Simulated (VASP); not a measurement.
# Be2Cl3 (P-3m1) in VASP: single point with PBE

Aim: the single point of Be2Cl3 with PBE.

All numbers are computed with VASP 6.6.1; they aren't measurements. Logs are shortened: lines on timing, memory, paths and dates and some standing lists are left out, and cuts for length are marked.

## Step 1: The cell of the first run

It takes space group P-3m1 (No. 164, trigonal). The conventional cell has a = 3.350 Å, b = 3.350 Å, c = 9.367 Å, α = 90.00°, β = 90.00°, γ = 120.00°. Within 2.9 Å of Be (site symmetry 3m) lie 6 Cl at 2.22 to 2.47 Å. Cl (site symmetry -3m) has 6 Be at 2.47 Å and 12 Cl at 3.26 to 3.35 Å within 3.4 Å. Cl (site symmetry 3m) has 3 Be at 2.22 Å within 2.9 Å.

## Step 2: Single point, PBE

The input, INCAR:

```
ALGO     = Normal         # electronic algorithm
EDIFF    = 1E-6           # SCF threshold, eV
ENCUT    = 600            # plane-wave cutoff, eV
GGA      = PE             # functional
GGA_COMPAT= F            
ISIF     = 2              # what is computed and relaxed
ISMEAR   = 0              # smearing method
LASPH    = T              # aspherical terms in the spheres
LCHARG   = F              # write CHGCAR
LREAL    = F              # projectors in reciprocal space
LWAVE    = F              # write WAVECAR
NBANDS   = 20             # bands
NELM     = 120            # most SCF steps
PREC     = Accurate       # precision mode
SIGMA    = 0.1            # smearing width, eV
```

The input, KPOINTS:

```
k-points
0
Gamma
  12 12 4
```

The input, POSCAR:

```
Be2Cl3
1.0
    3.3504413763      0.0000000000      0.0000000000
   -1.6752206882      2.9015673458      0.0000000000
    0.0000000000      0.0000000000      9.3667990288
Be Cl
2 3
Direct
    0.3333333333      0.6666666667      0.1641080083
    0.6666666667      0.3333333333      0.8358919917
    0.0000000000      0.0000000000      0.0000000000
    0.3333333333      0.6666666667      0.7192916392
    0.6666666667      0.3333333333      0.2807083608
```

Potentials or basis: VASP PAW PBE potentials, release 64 (Be, Cl).

The run is started by

```bash
$ cat potpaw_PBE.64/Be/POTCAR potpaw_PBE.64/Cl/POTCAR > POTCAR
$ mpirun -np 1 vasp_std > vasp.out
```

OUTCAR:

```text
EDIFF = 1E-6
   ENCUT = 600
   GGA = PE
   ISIF = 2
   ISMEAR = 0
   LASPH = T
   LREAL = F
   NELM = 120
   PREC = Accurate

 ion  position               nearest neighbor table
   1  0.333  0.667  0.164-   5 2.22   5 2.22   5 2.22   3 2.47   3 2.47   3 2.47
   2  0.667  0.333  0.836-   4 2.22   4 2.22   4 2.22   3 2.47   3 2.47   3 2.47
   3  0.000  0.000  0.000-   1 2.47   2 2.47   2 2.47   1 2.47   2 2.47   1 2.47
   4  0.333  0.667  0.719-   2 2.22   2 2.22   2 2.22
   5  0.667  0.333  0.281-   1 2.22   1 2.22   1 2.22

  LATTYP: Found a hexagonal cell.
 ALAT       =     3.3504413763
 C/A-ratio  =     2.7956910678

  Lattice vectors:

 A1 = (   3.3504413763,   0.0000000000,   0.0000000000)
 A2 = (  -1.6752206882,   2.9015673458,   0.0000000000)
 A3 = (   0.0000000000,   0.0000000000,   9.3667990288)

Analysis of symmetry for initial positions (statically):
=====================================================================
 Subroutine PRICEL returns:
 Original cell was already a primitive cell.

 Routine SETGRP: Setting up the symmetry group for a
 hexagonal supercell.

 Subroutine GETGRP returns: Found 12 space group operations
 (whereof 12 operations were pure point group operations)
 out of a pool of 24 trial point group operations.

The static configuration has the point symmetry D_3d.

Analysis of symmetry for dynamics (positions and initial velocities):
=====================================================================
 Subroutine PRICEL returns:
 Original cell was already a primitive cell.

 Routine SETGRP: Setting up the symmetry group for a
 hexagonal supercell.

 Subroutine GETGRP returns: Found 12 space group operations
 (whereof 12 operations were pure point group operations)
 out of a pool of 24 trial point group operations.

The dynamic configuration has the point symmetry D_3d.

 Subroutine INISYM returns: Found 12 space group operations
 (whereof 12 operations are pure point group operations),
 and found     1 'primitive' translations

----------------------------------------------------------------------------------------

                                     Primitive cell

  volume of cell :      91.0596

  direct lattice vectors                    reciprocal lattice vectors
     3.350441376  0.000000000  0.000000000     0.298468138  0.172320660  0.000000000
    -1.675220688  2.901567346  0.000000000     0.000000000  0.344641320  0.000000000
     0.000000000  0.000000000  9.366799029     0.000000000  0.000000000  0.106760057

  length of vectors
     3.350441376  3.350441376  9.366799029     0.344641320  0.344641320  0.106760057

  position of ions in fractional coordinates (direct lattice)
     0.333333333  0.666666667  0.164108008
     0.666666667  0.333333333  0.835891992
     0.000000000  0.000000000  0.000000000
     0.333333333  0.666666667  0.719291639
     0.666666667  0.333333333  0.280708361

  ion indices of the primitive-cell ions
   primitive index   ion index
                 1           1
                 2           2
                 3           3
                 4           4
                 5           5

----------------------------------------------------------------------------------------

 KPOINTS: k-points

Automatic generation of k-mesh.
 Grid dimensions read from file:
 generate k-points for:   12   12    4

 Generating k-lattice:

  Cartesian coordinates                     Fractional coordinates (reciprocal lattice)
     0.024872345  0.014360055  0.000000000     0.083333333  0.000000000  0.000000000
     0.000000000  0.028720110  0.000000000     0.000000000  0.083333333  0.000000000
     0.000000000  0.000000000  0.026690014     0.000000000  0.000000000  0.250000000

  Length of vectors
     0.028720110  0.028720110  0.026690014

  Shift w.r.t. Gamma in fractional coordinates (k-lattice)
     0.000000000  0.000000000  0.000000000

 Subroutine IBZKPT returns following result:
 ===========================================

 Found     69 irreducible k-points:

 Following reciprocal coordinates:
            Coordinates               Weight
  0.000000  0.000000  0.000000      1.000000
  0.083333 -0.000000  0.000000      6.000000
  0.166667  0.000000  0.000000      6.000000
  0.250000  0.000000  0.000000      6.000000
  0.333333  0.000000  0.000000      6.000000
  0.416667  0.000000  0.000000      6.000000
[... 16 lines left out ...]
  0.166667  0.000000  0.250000      6.000000
  0.000000  0.166667  0.250000      6.000000
 [... further k-points ...]
   k-points           NKPTS =     69   k-points in BZ     NKDIM =     69   number of bands    NBANDS=     20
   number of dos      NEDOS =    301   number of ions     NIONS =      5
   total plane-waves  NPLWV =  62720
   dimension x,y,z NGX =    28 NGY =   28 NGZ =   80
   dimension x,y,z NGXF=    56 NGYF=   56 NGZF=  160
   ions per type =               2   3
   NGX,Y,Z   is equivalent  to a cutoff of  13.89, 13.89, 14.20 a.u.
   NGXF,Y,Z  is equivalent  to a cutoff of  27.79, 27.79, 28.40 a.u.
 SYSTEM =  unknown system
   PREC   = accura    normal or accurate (medium, high low for compatibility)
   ISTART =      0    job   : 0-new  1-cont  2-samecut
   ICHARG =      2    charge: 1-file 2-atom 10-const
   ISPIN  =      1    spin polarized calculation?
   LNONCOLLINEAR =      F non collinear calculations
   LSORBIT =      F    spin-orbit coupling
   LASPH  =      T    aspherical Exc in radial PAW
   ENCUT  =  600.0 eV  44.10 Ry    6.64 a.u.   6.69  6.69 18.71*2*pi/ulx,y,z
   NELM   =    120;   NELMIN=  2; NELMDL= -5     # of ELM steps
   EDIFF  = 0.1E-05   stopping-criterion for ELM
   LREAL  =      F    real-space projection
   EDIFFG = 0.1E-04   stopping-criterion for IOM
   NSW    =      0    number of steps for IOM
   IBRION =     -1    ionic relax: 0-MD 1-quasi-New 2-CG
   NFREE  =      0    steps in history (QN), initial steepest desc. (CG)
   ISIF   =      2    stress and relaxation
   ISYM   =      2    0-nonsym 1-usesym 2-fastsym
   POTIM  = 0.5000    time-step for ionic-motion
   TEBEG  =    0.0;   TEEND  =   0.0 temperature during run
   PSTRESS=    0.0 pullay stress
   NELECT =      25.0000    total number of electrons
   NUPDOWN=      -1.0000    fix difference up-down
   EMIN   =  10.00;   EMAX   =-10.00  energy-range for DOS
   EFERMI =   0.00;   METHOD = LEGACY
   ISMEAR =     0;   SIGMA  =   0.10  broadening in eV -4-tet -1-fermi 0-gaus
   EFERMI_NEDOS =   21; number of points for ismear=-14 and -15
   IALGO  =     38    algorithm
   IMIX   =      4    mixing-type and parameters
     AMIX     =   0.40;   BMIX     =  1.00
     AMIX_MAG =   1.60;   BMIX_MAG =  1.00
  volume/ion in A,a.u.               =      18.21       122.90
  Fermi-wavevector in a.u.,A,eV,Ry     =   1.064011  2.010690 15.403426  1.132120
  Thomas-Fermi vector in A             =   2.199515
   LORBIT       =      0    0 simple, 1 ext, 2 COOP (PROOUT), +10 PAW based schemes
   GGA     = PE    functional components
   LHFCALC =     F    Hartree Fock is set to
   AEXX    =    0.0000 exact exchange contribution
   IVDW    =     0    specifies the selected vdW correction
   LEPSILON=     F    determine dielectric tensor
   LRPA    =     F    only Hartree local field effects (RPA)
 non-spin polarized calculation
 Gauss-broadening in eV      SIGMA  =   0.10
  energy-cutoff  :      600.00
  volume of cell :       91.06
 maximum number of plane-waves:      3076
 NGX is ok and might be reduce to    28

 number of electron      24.9999999 magnetization

 Free energy of the ion-electron system (eV)
  ---------------------------------------------------
  ext. energy  EPLUGINS =         0.00000000
  ---------------------------------------------------
  free energy    TOTEN  =       -15.57055700 eV

  energy without entropy =      -15.56378467  energy(sigma->0) =      -15.56717084

 E-fermi :   6.5742     XC(G=0):  -8.7551

 val. band max:        6.5724722294   @ k =   0.2500   0.0000   0.2500
 cond. band min:       6.5900948488   @ k =   0.0000   0.2500   0.2500
 fundamental gap:      0.0176226194
 Fermi energy:         6.5742077362

 k-point     1 :       0.0000    0.0000    0.0000
  band No.  band energies     occupation
      1     -13.8811      2.00000
      2     -13.4943      2.00000
      3     -12.6700      2.00000
      4      -3.3449      2.00000
      5      -1.6366      2.00000
      6       0.2457      2.00000
[... 12 lines left out ...]
     19       9.5599      0.00000
     20       9.8633      0.00000

 k-point     2 :       0.0833   -0.0000    0.0000
  band No.  band energies     occupation
      1     -13.8238      2.00000
      2     -13.4456      2.00000
      3     -12.6309      2.00000
      4      -3.2903      2.00000
      5      -1.6287      2.00000
      6      -0.1721      2.00000
[... 12 lines left out ...]
     19       9.7061      0.00000
     20      10.0321      0.00000

 k-point     3 :       0.1667    0.0000    0.0000
  band No.  band energies     occupation
      1     -13.6589      2.00000
      2     -13.3078      2.00000
      3     -12.5239      2.00000
      4      -3.1499      2.00000
      5      -1.6852      2.00000
      6      -0.9969      2.00000
[... 12 lines left out ...]
     19      10.0703      0.00000
     20      10.1250      0.00000

 k-point     4 :       0.2500    0.0000    0.0000
  band No.  band energies     occupation
      1     -13.4091      2.00000
      2     -13.1071      2.00000
      3     -12.3791      2.00000
      4      -3.0503      2.00000
      5      -2.1572      2.00000
      6      -1.8481      2.00000
[... 429 lines left out ...]
 k-point    23 :       0.1667    0.0000    0.2500
  band No.  band energies     occupation
      1     -13.6539      2.00000
      2     -13.3165      2.00000
      3     -12.5196      2.00000
      4      -3.1852      2.00000
      5      -1.5785      2.00000
      6      -1.0248      2.00000
[... 12 lines left out ...]
     19       9.8415      0.00000
     20      10.0693      0.00000

 k-point    24 :       0.0000    0.1667    0.2500
  band No.  band energies     occupation
      1     -13.6536      2.00000
      2     -13.3171      2.00000
      3     -12.5193      2.00000
      4      -3.1888      2.00000
      5      -1.6145      2.00000
      6      -0.9884      2.00000
[... 12 lines left out ...]
     19       9.6277      0.00000
     20      10.0639      0.00000

 [... further k-points ...]

------------------------ aborting loop because EDIFF is reached ----------------------------------------

  FORCE on cell =-STRESS in cart. coord.  units (eV):
  Direction    XX          YY          ZZ          XY          YZ          ZX
  --------------------------------------------------------------------------------------
  -------------------------------------------------------------------------------------
  Total        0.0456973      0.0456973      0.0691530     -0.0000000     -0.0000000     -0.0000000
  in kB        0.8040364      0.8040364      1.2167335     -0.0000000     -0.0000000     -0.0000000
  external PRESSURE =       0.9416021 kB  Pullay stress =       0.0000000 kB

 VOLUME and BASIS-vectors are now :
 -----------------------------------------------------------------------------
  energy-cutoff  :      600.00
  volume of cell :       91.06
      direct lattice vectors                 reciprocal lattice vectors
     3.350441376  0.000000000  0.000000000     0.298468138  0.172320660  0.000000000
    -1.675220688  2.901567346  0.000000000     0.000000000  0.344641320  0.000000000
     0.000000000  0.000000000  9.366799029     0.000000000  0.000000000  0.106760057

 POSITION                                       TOTAL-FORCE (eV/Angst)
 -----------------------------------------------------------------------------------
     -0.00000      1.93438      1.53717         0.000000      0.000000      0.002829
      1.67522      0.96719      7.82963         0.000000     -0.000000     -0.002829
      0.00000      0.00000      0.00000         0.000000      0.000000      0.000000
     -0.00000      1.93438      6.73746         0.000000     -0.000000     -0.010174
      1.67522      0.96719      2.62934        -0.000000      0.000000      0.010174
 -----------------------------------------------------------------------------------
    total drift:                                0.000000     -0.000000      0.000000

  FREE ENERGIE OF THE ION-ELECTRON SYSTEM (eV)
  ---------------------------------------------------
  free  energy   TOTEN  =       -15.5705570049 eV

  energy  without entropy=      -15.5637846681  energy(sigma->0) =      -15.56717084
```

Wall time 3.5 min (1 thread of Intel Xeon (Emerald Rapids), shared host); peak memory 0.3 GiB.

Results:

```
Free energy            : -15.5706 eV
Pressure               : 0.1 GPa
Largest force          : 0.010 eV/Å
Band gap on the k mesh : zero (an odd number of electrons rules out a gap without spin polarisation)
```

Forces on the atoms (eV/Å):
```
Be   0.000  0.000  0.003
Be   0.000  0.000 -0.003
Cl   0.000  0.000  0.000
Cl   0.000  0.000 -0.010
Cl   0.000  0.000  0.010
```

Levels at points of the mesh, in eV from the Fermi level:
| k point | band 10 | band 11 | band 12 | band 13 | band 14 | band 15 |
| --- | --- | --- | --- | --- | --- | --- |
| (0.00, 0.00, 0.00) | -6.06 | -5.69 | -5.69 | -0.24 | 0.45 | 0.94 |
| (0.50, 0.00, 0.00) | -7.29 | -6.33 | -6.07 | -1.19 | 0.91 | 1.14 |
| (0.00, 0.00, 0.50) | -6.32 | -5.69 | -5.69 | 0.19 | 0.55 | 0.69 |
| (0.50, 0.00, 0.50) | -7.31 | -6.23 | -6.07 | -1.12 | 0.78 | 0.96 |

Caveat: this functional lacks dispersion, which binds layers or chains, so the pressure and a relaxed spacing across them are unreliable; an odd number of electrons without spin polarisation forces a metal; a magnetic or distorted state may lie lower.
